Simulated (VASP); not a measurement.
MgO (rocksalt type), 2 atoms in the cell. The structure is cubic, space group Fm-3m (No. 225). Conventional cell: a = 4.204 Å, b = 4.204 Å, c = 4.204 Å, α = 90.00°, β = 90.00°, γ = 90.00°. Within 2.8 Å of Mg (site symmetry m-3m) lie 6 O at 2.10 Å. O (site symmetry m-3m) has 6 Mg at 2.10 Å within 2.8 Å. 

```yaml
Program: VASP 6.6.1
Task: single point
Functional: r2SCAN
Potentials_or_basis: VASP PAW PBE potentials, release 64 (Mg_sv, O)
Cutoff: 920 eV
k_mesh: 15 × 15 × 15
Occupations: fermi-dirac, width 0.05 eV
Spin: no spin polarisation
Dipole_correction: no
Further_INCAR_settings: ALGO = Normal; EDIFF = 1e-06; NBANDS = 15
```

Potentials or basis: VASP PAW PBE potentials, release 64 (Mg_sv, O).

Run with:

```sh
$ cat potpaw_PBE.64/Mg_sv/POTCAR potpaw_PBE.64/O/POTCAR > POTCAR
$ cp INCAR.step1 INCAR
$ mpirun -np 1 vasp_std > vasp.out
$ cp INCAR.step2 INCAR
$ mpirun -np 1 vasp_std > vasp.out
```

Hardware: 1 thread of AMD EPYC 7R13 Processor (Zen 3) (shared host).

Task: Estimate the wall time of this run.

Result: It took 3.9 min on 1 thread of AMD EPYC 7R13 Processor (Zen 3), on a shared host, peak memory 0.19 GiB. Counts: k points 120.
